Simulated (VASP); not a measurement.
A run of VASP 6.6.1:

The input INCAR:

```
SYSTEM = Ge
ALGO = Normal ; EDIFF = 1E-6
ENCUT = 500 ; GGA = PE
GGA_COMPAT = .FALSE. ; ISIF = 2
ISMEAR = 0 ; LASPH = .TRUE.
LCHARG = .TRUE. ; LELF = .TRUE.
LREAL = .FALSE. ; LVHAR = .TRUE.
LWAVE = .FALSE. ; NBANDS = 21
NELM = 120 ; PREC = Accurate
SIGMA = 0.1
```

The input KPOINTS:

```
k-points
0
G
  6 6 6
  0 0 0
```

POSCAR

```
Ge
1.0
    0.0000000000      2.8400000000      2.8400000000
    2.8400000000      0.0000000000      2.8400000000
    2.8400000000      2.8400000000      0.0000000000
Ge
2
Direct
    0.0000000000      0.0000000000      0.0000000000
    0.2500000000      0.2500000000      0.2500000000
```

Potentials or basis: VASP PAW PBE potentials, release 64 (Ge_d).

Run with:

```bash
$ cat potpaw_PBE.64/Ge_d/POTCAR > POTCAR
$ mpirun -np 1 vasp_std > vasp.out
```

Hardware: 1 thread of Intel Xeon 8481C, with other jobs on the host.

How long does it take, and how much memory?

Run time: 12 s on 1 thread of Intel Xeon 8481C, on a shared host, peak memory 0.16 GiB. Counts: scf iterations 12, k points 16.
